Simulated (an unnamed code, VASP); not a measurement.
TaRu2: VASP beside the unnamed code

File INCAR:

```
PREC = Accurate
ENCUT = 600
EDIFF = 1E-7
ISMEAR = 0
SIGMA = 0.1
LREAL = False
LASPH = True
NELM = 60
ALGO = Fast
ISIF = 3
LWAVE = False
LCHARG = False
GGA = PE
IBRION = 2
NSW = 100
EDIFFG = -0.01
```

File KPOINTS:

```
regular mesh
0
Gamma
  12 12 8
```

The input POSCAR:

```
TaRu2
1.0
    4.8925147991      0.0000000000      0.0000000000
   -2.4462573995      4.2370421044      0.0000000000
    0.0000000000      0.0000000000      4.4041675023
Ta Ru
2 4
Direct
    0.3333333333      0.6666666667      0.0000000000
    0.6666666667      0.3333333333      0.0000000000
    0.0000000000      0.0000000000      0.0000000000
    0.6759477136      0.6759477136      0.5000000000
    0.3240522864      0.0000000000      0.5000000000
    0.0000000000      0.3240522864      0.5000000000
```

Input for the unnamed code:

```yaml
crystal:
  lattice:
    - [4.8925147991, 0.0, 0.0]
    - [-2.4462573995, 4.2370421044, 0.0]
    - [0.0, 0.0, 4.4041675023]
  atoms:
    - { symbol: Ta, position: [0.3333333333, 0.6666666667, 0.0] }
    - { symbol: Ta, position: [0.6666666667, 0.3333333333, 0.0] }
    - { symbol: Ru, position: [0.0, 0.0, 0.0] }
    - { symbol: Ru, position: [0.6759477136, 0.6759477136, 0.5] }
    - { symbol: Ru, position: [0.3240522864, 0.0, 0.5] }
    - { symbol: Ru, position: [0.0, 0.3240522864, 0.5] }
basis:
  ecutwfc: 420
kpoints:
  mp_grid: { grid: [12, 12, 8] }
hamiltonian:
  xc: pbe
scf:
  occupations: { method: gaussian, width: 0.1 }
output:
  forces: true
  stress: true
  eigenvalues: true
  write_density: true
  write_potential: true
  elf: true
  volumetric_format: npy
relax:
  adjacent_minimum: "off"
  f_tol: 0.01
  max_steps: 80
  cell: { stress_tol: 0.05 }
```

Alike in both runs: task relaxation of cell and atoms; functional PBE; k mesh 12 × 12 × 8; occupations gaussian, width 0.1 eV; no spin polarisation.

```csv
,VASP,unnamed code
version,VASP 6.6.1,unnamed code
potentials or method,"VASP PAW PBE potentials, release 64 (Ta_pv, Ru_pv)","scalar-relativistic, plane waves, PAW"
plane-wave cutoff (eV),600,420
valence electrons in the cell,78,90
```

|  | VASP | unnamed code | unnamed code less VASP |
| --- | --- | --- | --- |
| gap on the k mesh at the Fermi level, each at its own relaxed structure (eV) | none | none | - |
| relaxed volume (Å³/atom) | 15.23 | 15.23 | -0.002 |
| relaxed length of the cell vector where the two differ most in proportion (Å) | 4.895 | 4.895 | -0.0004 |

A gap of «none» marks a metal or a gap that the smearing closes. VASP's potentials hold 78 valence electrons a cell and the unnamed code's 90, so a difference there can come from the potentials and not from the codes.

Spin-orbit coupling is off throughout.

Time and hardware:

- unnamed code: 6.0 min of wall time on 1 thread of an Intel Xeon at 2.5 GHz (Skylake/Cascade Lake), started by `dft run input.yaml --threads 1 --pin off --max-ram 2560MiB --backend cpu --events-out ev --progress --plain --runs-dir out`.

Each time is that of a single run on a shared host, so it is rough. The unnamed code's time covers its whole relaxation, of 4 steps. The unnamed code was a development build.
